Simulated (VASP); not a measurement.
# HoMoN2 (P1) in VASP: relaxation of cell and atoms with PBE

Aim: the relaxation of cell and atoms of HoMoN2 with PBE.

All numbers are computed with VASP 6.6.1; they aren't measurements. Logs are shortened: lines on timing, memory, paths and dates and some standing lists are left out, and cuts for length are marked.

## (1) The cell of the first run

The typed cell holds 8 atoms: a = 4.001 Å, b = 4.053 Å, c = 6.505 Å, α = 90.30°, β = 91.15°, γ = 89.59°.

## (2) Relaxation of cell and atoms, PBE

INCAR

```
ALGO = Normal ; EDIFF = 1E-7
EDIFFG = -0.025 ; ENCUT = 600
GGA = PE ; GGA_COMPAT = False
IBRION = 2 ; ISIF = 3
ISMEAR = 0 ; LASPH = True
LCHARG = False ; LMAXMIX = 6
LREAL = False ; LWAVE = False
NELM = 200 ; NELMIN = 4
NSW = 80 ; PREC = Accurate
SIGMA = 0.2
```

KPOINTS

```
k-points
0
Gamma
  6 6 4
```

POSCAR

```
HoMoN2
1.0
    4.0006962807      0.0143376450     -0.0403903781
    0.0143376450      4.0528845881     -0.0106028752
   -0.0650665816     -0.0170806236      6.5048824296
Ho Mo N
2 2 4
Direct
    0.5138345323      0.4799726497     -0.0069318364
    0.4839669735      0.5011207562      0.4988821862
   -0.0244732441      0.0129628688      0.2453243067
   -0.0027775057     -0.0025866971      0.7455829765
    0.5047286192     -0.0118820775      0.2482667081
    0.5196910327      0.0029817586      0.7526814203
    0.0196785054      0.5221740399      0.2550398337
   -0.0146489133      0.4952567014      0.7611544051
```

Potentials or basis: VASP PAW PBE potentials, release 64 (Ho_3, Mo_sv, N), 4f in core.

On the command line:

```
$ cat potpaw_PBE.64/Ho_3/POTCAR potpaw_PBE.64/Mo_sv/POTCAR potpaw_PBE.64/N/POTCAR > POTCAR
$ mpirun -np 1 vasp_std > vasp.out
```

OUTCAR:

```text
EDIFF = 1E-7
   EDIFFG = -0.025
   ENCUT = 600
   GGA = PE
   IBRION = 2
   ISIF = 3
   ISMEAR = 0
   LASPH = True
   LREAL = False
   NELM = 200
   NELMIN = 4
   NSW = 80
   PREC = Accurate

 ion  position               nearest neighbor table
   1  0.514  0.480  0.993-   8 2.44   6 2.48   8 2.57   5 2.60   7 2.63   5 2.64   7 2.64   6 2.64
                             3 3.09   4 3.19   2 3.22   4 3.25   3 3.27   2 3.30   4 3.31   4 3.33
   2  0.484  0.501  0.499-   7 2.42   5 2.57   8 2.61   6 2.62   6 2.62   5 2.64   8 2.65   7 2.69
                             1 3.22   4 3.23   3 3.25   3 3.27   4 3.28   4 3.28   4 3.29   1 3.30
   3  0.976  0.013  0.245-   5 1.89   7 2.00   7 2.07   5 2.12   1 3.09   2 3.25   4 3.25   4 3.25
                             2 3.27   1 3.27   2 3.32   2 3.33   1 3.34   1 3.47
   4  0.997  0.997  0.746-   6 1.91   8 2.02   8 2.04   6 2.09   1 3.19   2 3.23   1 3.25   3 3.25
                             3 3.25   2 3.28   2 3.28   2 3.29   1 3.31   1 3.33
   5  0.505  0.988  0.248-   3 1.89   3 2.12   2 2.57   1 2.60   2 2.64   1 2.64
   6  0.520  0.003  0.753-   4 1.91   4 2.09   1 2.48   2 2.62   2 2.62   1 2.64
   7  0.020  0.522  0.255-   3 2.00   3 2.07   2 2.42   1 2.63   1 2.64   2 2.69
   8  0.985  0.495  0.761-   4 2.02   4 2.04   1 2.44   1 2.57   2 2.61   2 2.65

  LATTYP: Found a triclinic cell.
 ALAT       =     5.6746633274
 B/A-ratio  =     0.7142139690
 C/A-ratio  =     1.3336965569
 COS(alpha) =     0.0007573768
 COS(beta)  =     0.3610773967
 COS(gamma) =     0.7091747174

  Lattice vectors:

 A1 = (  -3.9863586357,   4.0385469431,   0.0297875029)
 A2 = (   0.0143376450,   4.0528845881,  -0.0106028752)
 A3 = (  -3.9356296991,   0.0027429786,  -6.4644920515)

Analysis of symmetry for initial positions (statically):
=====================================================================
 Subroutine PRICEL returns:
 Original cell was already a primitive cell.

 Routine SETGRP: Setting up the symmetry group for a
 triclinic supercell.

 Subroutine GETGRP returns: Found  1 space group operations
 (whereof  1 operations were pure point group operations)
 out of a pool of  2 trial point group operations.

The static configuration has the point symmetry C_1 .

Analysis of symmetry for dynamics (positions and initial velocities):
=====================================================================
 Subroutine PRICEL returns:
 Original cell was already a primitive cell.

 Routine SETGRP: Setting up the symmetry group for a
 triclinic supercell.

 Subroutine GETGRP returns: Found  1 space group operations
 (whereof  1 operations were pure point group operations)
 out of a pool of  2 trial point group operations.

The dynamic configuration has the point symmetry C_1 .

 Subroutine INISYM returns: Found  1 space group operations
 (whereof  1 operations are pure point group operations),
 and found     1 'primitive' translations

----------------------------------------------------------------------------------------

                                     Primitive cell

  volume of cell :     105.4598

  direct lattice vectors                    reciprocal lattice vectors
     4.000696281  0.014337645 -0.040390378     0.249984858 -0.000877821  0.002498226
     0.014337645  4.052884588 -0.010602875    -0.000877821  0.246742620  0.000639120
    -0.065066582 -0.017080624  6.504882430     0.001550785  0.000396737  0.153747234

  length of vectors
     4.000925853  4.052923818  6.505230267     0.249998881  0.246745009  0.153755567

  position of ions in fractional coordinates (direct lattice)
     0.513834532  0.479972650  0.993068164
     0.483966974  0.501120756  0.498882186
     0.975526756  0.012962869  0.245324307
     0.997222494  0.997413303  0.745582977
     0.504728619  0.988117923  0.248266708
     0.519691033  0.002981759  0.752681420
     0.019678505  0.522174040  0.255039834
     0.985351087  0.495256701  0.761154405

  ion indices of the primitive-cell ions
   primitive index   ion index
                 1           1
                 2           2
                 3           3
                 4           4
                 5           5
                 6           6
                 7           7
                 8           8

----------------------------------------------------------------------------------------

 KPOINTS: k-points

Automatic generation of k-mesh.
 Grid dimensions read from file:
 generate k-points for:    6    6    4

 Generating k-lattice:

  Cartesian coordinates                     Fractional coordinates (reciprocal lattice)
     0.041664143 -0.000146303  0.000416371     0.166666667 -0.000000000 -0.000000000
    -0.000146303  0.041123770  0.000106520     0.000000000  0.166666667  0.000000000
     0.000387696  0.000099184  0.038436808     0.000000000  0.000000000  0.250000000

  Length of vectors
     0.041666480  0.041124168  0.038438892

  Shift w.r.t. Gamma in fractional coordinates (k-lattice)
     0.000000000  0.000000000  0.000000000

 Subroutine IBZKPT returns following result:
 ===========================================

 Found     76 irreducible k-points:

 Following reciprocal coordinates:
            Coordinates               Weight
  0.000000  0.000000  0.000000      1.000000
  0.166667 -0.000000  0.000000      2.000000
  0.333333  0.000000  0.000000      2.000000
  0.500000 -0.000000 -0.000000      1.000000
 -0.000000  0.166667 -0.000000      2.000000
  0.166667  0.166667  0.000000      2.000000
[... 16 lines left out ...]
  0.333333 -0.000000  0.250000      2.000000
  0.500000  0.000000  0.250000      2.000000
 [... further k-points ...]
   k-points           NKPTS =     76   k-points in BZ     NKDIM =     76   number of bands    NBANDS=     39
   number of dos      NEDOS =    301   number of ions     NIONS =      8
   total plane-waves  NPLWV =  55296
   dimension x,y,z NGX =    32 NGY =   32 NGZ =   54
   dimension x,y,z NGXF=    64 NGYF=   64 NGZF=  108
   ions per type =               2   2   4
   NGX,Y,Z   is equivalent  to a cutoff of  13.30, 13.13, 13.80 a.u.
   NGXF,Y,Z  is equivalent  to a cutoff of  26.59, 26.25, 27.60 a.u.
 SYSTEM =  unknown system
   PREC   = accura    normal or accurate (medium, high low for compatibility)
   ISTART =      0    job   : 0-new  1-cont  2-samecut
   ICHARG =      2    charge: 1-file 2-atom 10-const
   ISPIN  =      1    spin polarized calculation?
   LNONCOLLINEAR =      F non collinear calculations
   LSORBIT =      F    spin-orbit coupling
   LASPH  =      T    aspherical Exc in radial PAW
   ENCUT  =  600.0 eV  44.10 Ry    6.64 a.u.   7.99  8.09 12.99*2*pi/ulx,y,z
   NELM   =    200;   NELMIN=  4; NELMDL= -5     # of ELM steps
   EDIFF  = 0.1E-06   stopping-criterion for ELM
   LREAL  =      F    real-space projection
   EDIFFG = -.3E-01   stopping-criterion for IOM
   NSW    =     80    number of steps for IOM
   IBRION =      2    ionic relax: 0-MD 1-quasi-New 2-CG
   NFREE  =      1    steps in history (QN), initial steepest desc. (CG)
   ISIF   =      3    stress and relaxation
   ISYM   =      2    0-nonsym 1-usesym 2-fastsym
   POTIM  = 0.5000    time-step for ionic-motion
   TEBEG  =    0.0;   TEEND  =   0.0 temperature during run
   PSTRESS=    0.0 pullay stress
   NELECT =      66.0000    total number of electrons
   NUPDOWN=      -1.0000    fix difference up-down
   EMIN   =  10.00;   EMAX   =-10.00  energy-range for DOS
   EFERMI =   0.00;   METHOD = LEGACY
   ISMEAR =     0;   SIGMA  =   0.20  broadening in eV -4-tet -1-fermi 0-gaus
   EFERMI_NEDOS =   21; number of points for ismear=-14 and -15
   IALGO  =     38    algorithm
   IMIX   =      4    mixing-type and parameters
     AMIX     =   0.40;   BMIX     =  1.00
     AMIX_MAG =   1.60;   BMIX_MAG =  1.00
  volume/ion in A,a.u.               =      13.18        88.96
  Fermi-wavevector in a.u.,A,eV,Ry     =   1.400320  2.646220 26.679593  1.960895
  Thomas-Fermi vector in A             =   2.523292
   LORBIT       =      0    0 simple, 1 ext, 2 COOP (PROOUT), +10 PAW based schemes
   GGA     = PE    functional components
   LHFCALC =     F    Hartree Fock is set to
   AEXX    =    0.0000 exact exchange contribution
   IVDW    =     0    specifies the selected vdW correction
   LEPSILON=     F    determine dielectric tensor
   LRPA    =     F    only Hartree local field effects (RPA)
 conjugate gradient relaxation of ions
 non-spin polarized calculation
 Gauss-broadening in eV      SIGMA  =   0.20
  energy-cutoff  :      600.00
  volume of cell :      105.46
 maximum number of plane-waves:      3554
   NGX = 15   NGY = 17   NGZ = 25

--------------------------------------- Ionic step        1  -------------------------------------------

 number of electron      66.0000002 magnetization

 Free energy of the ion-electron system (eV)
  ---------------------------------------------------
  ext. energy  EPLUGINS =         0.00000000
  ---------------------------------------------------
  free energy    TOTEN  =       -72.22332800 eV

  energy without entropy =      -72.16953012  energy(sigma->0) =      -72.19642906

------------------------ aborting loop because EDIFF is reached ----------------------------------------

  FORCE on cell =-STRESS in cart. coord.  units (eV):
  Direction    XX          YY          ZZ          XY          YZ          ZX
  --------------------------------------------------------------------------------------
  -------------------------------------------------------------------------------------
  Total       -0.9848533     -5.0460806     -2.1719187     -0.6084919      0.1546203      0.8111179
  in kB      -14.9621889    -76.6615795    -32.9964451     -9.2443932      2.3490379     12.3227483
  external PRESSURE =     -41.5400712 kB  Pullay stress =       0.0000000 kB
[... 107 lines left out ...]
  FREE ENERGIE OF THE ION-ELECTRON SYSTEM (eV)
  ---------------------------------------------------
  free  energy   TOTEN  =       -72.6167707608 eV

  energy  without entropy=      -72.5653795512  energy(sigma->0) =      -72.59107516

[... ionic steps 4 to 13 ...]

--------------------------------------- Ionic step       14  -------------------------------------------

 number of electron      66.0000017 magnetization

------------------------ aborting loop because EDIFF is reached ----------------------------------------

  FORCE on cell =-STRESS in cart. coord.  units (eV):
  Direction    XX          YY          ZZ          XY          YZ          ZX
  --------------------------------------------------------------------------------------
  -------------------------------------------------------------------------------------
  Total        0.0165182      0.0010241     -0.0174146     -0.0022217     -0.0020028     -0.0140638
  in kB        0.2590159      0.0160590     -0.2730732     -0.0348383     -0.0314053     -0.2205302
  external PRESSURE =       0.0006672 kB  Pullay stress =       0.0000000 kB
[... 69 lines left out ...]
  energy  without entropy=      -72.6887651442  energy(sigma->0) =      -72.71230014

--------------------------------------- Ionic step       16  -------------------------------------------

 number of electron      66.0000017 magnetization

 Free energy of the ion-electron system (eV)
  ---------------------------------------------------
  ext. energy  EPLUGINS =         0.00000000
  ---------------------------------------------------
  free energy    TOTEN  =       -72.73595142 eV

  energy without entropy =      -72.68888584  energy(sigma->0) =      -72.71241863

 E-fermi :   7.8605     XC(G=0): -12.2576

 val. band max:        7.8465825925   @ k =   0.1667   0.1667   0.5000
 cond. band min:       7.8801178225   @ k =   0.5000  -0.0000  -0.0000
 fundamental gap:      0.0335352299
 Fermi energy:         7.8604693192

 k-point     1 :       0.0000    0.0000    0.0000
  band No.  band energies     occupation
      1     -53.7093      2.00000
      2     -53.6942      2.00000
      3     -27.9859      2.00000
      4     -27.9858      2.00000
      5     -27.9636      2.00000
      6     -27.9635      2.00000
[... 997 lines left out ...]
     38       9.9988      0.00000
     39      10.5427      0.00000

 [... further k-points ...]

------------------------ aborting loop because EDIFF is reached ----------------------------------------

  FORCE on cell =-STRESS in cart. coord.  units (eV):
  Direction    XX          YY          ZZ          XY          YZ          ZX
  --------------------------------------------------------------------------------------
  -------------------------------------------------------------------------------------
  Total       -0.0695254     -0.0877055      0.0165335      0.0067353      0.0023776     -0.0001574
  in kB       -1.0901955     -1.3752689      0.2592536      0.1056137      0.0372826     -0.0024683
  external PRESSURE =      -0.7354036 kB  Pullay stress =       0.0000000 kB
[... 23 lines left out ...]
  FREE ENERGIE OF THE ION-ELECTRON SYSTEM (eV)
  ---------------------------------------------------
  free  energy   TOTEN  =       -72.7359514248 eV

  energy  without entropy=      -72.6888858365  energy(sigma->0) =      -72.71241863

 reached required accuracy - stopping structural energy minimisation
```

Run time: 53 min. Hardware: 1 thread of Intel Xeon Platinum 8488C (Sapphire Rapids), shared host; peak memory 0.53 GiB.

Results:

```yaml
Free_energy: -72.7360 eV
Relaxed_volume: 12.77 Å³/atom
Relaxed_cell: a = 3.994 Å, b = 3.994 Å, c = 6.404 Å, α = 90.01°, β = 90.01°, γ = 90.01°
Space_group_after_relaxing_to_0.1_Å: P4/mmm (No. 123)
Energy_gained_by_relaxing: 64.1 meV/atom
Ionic_steps: 16
Pressure_after_relaxing: -0.1 GPa
Largest_force_after_relaxing: 0.015 eV/Å
Band_gap_on_the_k_mesh: zero (bands 33 and 34 overlap by 3.68 eV)
```

Forces in eV/Å, atoms in the order of the input:
```
Ho  -0.005 -0.003  0.002
Ho  -0.005 -0.005  0.006
Mo   0.001  0.001  0.008
Mo   0.005 -0.001  0.000
N    0.003 -0.003 -0.007
N    0.002  0.012 -0.009
N    0.003 -0.001  0.000
N   -0.004  0.000  0.001
```

Stress tensor (GPa, compression positive):
```
-0.11  0.01  0.00
 0.01 -0.14  0.00
 0.00  0.00  0.03
```

Step by step:
```csv
step,energy change (eV),largest force (eV/Å),pressure (GPa),volume (Å³)
1,0.0000,1.9848,-4.15,105.46
2,-0.3704,0.7165,6.09,100.31
3,-0.3934,0.7608,3.64,101.26
4,-0.4453,0.5233,-4.46,104.05
5,-0.4703,0.4371,-1.72,103.03
6,-0.5020,0.2006,0.36,102.00
7,-0.5020,0.1978,0.32,102.02
8,-0.5073,0.1335,-0.21,102.26
9,-0.5077,0.1535,-0.42,102.34
10,-0.5104,0.1057,0.49,102.02
11,-0.5104,0.1047,0.51,102.01
12,-0.5120,0.0586,-0.19,102.27
13,-0.5120,0.0512,-0.11,102.24
14,-0.5124,0.0295,0.00,102.18
15,-0.5125,0.0348,0.09,102.12
16,-0.5126,0.0151,-0.07,102.18
```

Final structure:
```
CELL_PARAMETERS angstrom
3.99421 -0.00033 -0.00009
-0.00017 3.99446 -0.00037
-0.00067 -0.00036 6.40414
ATOMIC_POSITIONS crystal
Ho 0.50013 0.50009 0.99985
Ho 0.50016 0.50018 0.49981
Mo 0.99992 0.00012 0.24989
Mo 0.99997 0.99989 0.75017
N 0.49988 0.00015 0.25008
N 0.49999 0.99960 0.75022
N 0.99986 0.50013 0.24995
N 0.00010 0.49985 0.75004
```

Levels at points of the mesh, in eV from the Fermi level:
| k point | band 30 | band 31 | band 32 | band 33 | band 34 | band 35 |
| --- | --- | --- | --- | --- | --- | --- |
| (0.00, 0.00, 0.00) | -1.61 | -1.46 | -1.46 | -1.42 | -1.42 | -1.10 |
| (0.50, 0.00, 0.00) | -2.79 | -2.47 | -2.15 | 0.02 | 1.16 | 1.50 |
| (0.00, 0.50, 0.00) | -2.79 | -2.47 | -2.15 | 0.02 | 1.16 | 1.50 |
| (0.50, 0.50, 0.00) | -1.89 | -0.97 | -0.37 | 1.05 | 2.19 | 2.19 |
| (0.00, 0.00, 0.50) | -1.70 | -1.61 | -1.60 | -0.83 | -0.83 | -0.82 |
| (0.50, 0.00, 0.50) | -2.85 | -1.12 | -1.11 | -0.90 | -0.89 | 2.03 |
| (0.00, 0.50, 0.50) | -2.85 | -1.11 | -1.11 | -0.90 | -0.89 | 2.03 |
| (0.50, 0.50, 0.50) | -2.03 | -1.48 | -1.48 | 2.26 | 2.26 | 2.38 |

Caveat: spin-orbit coupling is left out, which moves the levels of the heavy elements; the 4f electrons are frozen in the core, so they carry no moment and show no levels; the run has no spin polarisation. With open d or f shells a metallic result of PBE can be an artefact of self-interaction; +U or a hybrid may open a gap.

The gap in the log of VASP goes by the Fermi energy; the results here count the filled bands.